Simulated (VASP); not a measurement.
# ZrO2: single point with PBE

The system is ZrO2.

```xyz
3
Lattice="0.0000 2.5447 2.5447 2.5447 0.0000 2.5447 2.5447 2.5447 0.0000" Properties=species:S:1:pos:R:3 pbc="T T T"
Zr    0.0000    0.0000    0.0000
O     1.2724    1.2724    1.2724
O     3.8171    3.8171    3.8171
```

- Program: VASP 6.6.1
- Task: single point
- Functional: PBE
- Potentials or basis: VASP PAW PBE potentials, release 64 (Zr_sv, O)
- Cutoff: 600 eV
- k mesh: 8 × 8 × 8
- Occupations: fermi-dirac, width 0.02 eV
- Spin: no spin polarisation

* Pressure: 3.9 GPa
* Band gap on the k mesh: 3.36 eV (least direct gap 3.80 eV)

Levels at points of the mesh, in eV from the valence-band top:
| k point | band 10 | band 11 | band 12 | band 13 | band 14 | band 15 |
| --- | --- | --- | --- | --- | --- | --- |
| (0.00, 0.00, 0.00) | -0.53 | -0.53 | -0.53 | 3.36 | 3.36 | 6.58 |
| (0.50, 0.00, 0.00) | -2.47 | -1.64 | -1.64 | 4.00 | 4.00 | 6.09 |
| (0.50, 0.50, 0.00) | -1.51 | -1.51 | 0.00 | 3.80 | 4.74 | 5.83 |

Wall time 16 s on 1 thread of AMD EPYC 9R45 96-Core Processor (Zen 5), on a shared host, peak memory 0.15 GiB.

Caveat: the cell stands under pressure. A k mesh can miss the band edges.
